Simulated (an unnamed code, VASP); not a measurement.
ZnCl3: VASP beside the unnamed code

```
Zn Cl
1.0
     0.00000    3.70351    3.70351
     3.70351    0.00000    3.70351
     3.70351    3.70351    0.00000
Zn Cl
1 3
Cartesian
  0.0000 0.0000 0.0000
  1.8518 1.8518 1.8518
  5.5553 5.5553 5.5553
  3.7035 3.7035 3.7035
```

Change from the starting cell: species swapped into the ScZn3 type (Fm-3m, No. 225).

Alike in both runs: task relaxation of cell and atoms; functional PBE; k mesh 4 × 4 × 4; occupations gaussian, width 0.1 eV; no spin polarisation.

```csv
,VASP,unnamed code
version,VASP 6.6.1,unnamed code
potentials or method,"VASP PAW PBE potentials, release 64 (Zn, Cl), cutoff 600 eV","scalar-relativistic, plane waves, PAW"
valence electrons in the cell,33,33
```

```tsv
	VASP	unnamed code	unnamed code less VASP
gap on the k mesh at the Fermi level, each at its own relaxed structure (eV)	none	none	-
relaxed volume (Å³/atom)	19.83	19.93	+0.099
relaxed length of the cell vector where the two differ most in proportion (Å)	4.823	4.831	+0.0080
```

A gap of «none» marks a metal or a gap that the smearing closes.

The k mesh is coarse, so the values compare programs but aren't converged. Noted on VASP's run: the volume moved by over 15 %.

How long it took:

|  | VASP | unnamed code |
| --- | --- | --- |
| wall time | not given | 6.5 s |
| run on | 1 core | 1 thread |
| processor | Intel Xeon 6975P-C (Granite Rapids) | Arm Neoverse V2 |
| launch command | `mpirun -np 1 vasp_std > vasp.out` | `dft run input.yaml --threads 1 --pin off --max-ram 2560MiB --backend cpu --events-out ev --progress --plain --runs-dir out` |

Each time is that of a single run on a host shared with other jobs, which can slow it. The unnamed code's time covers its whole relaxation, of 6 steps. The unnamed code was a development build. These times show the scale of the cost.
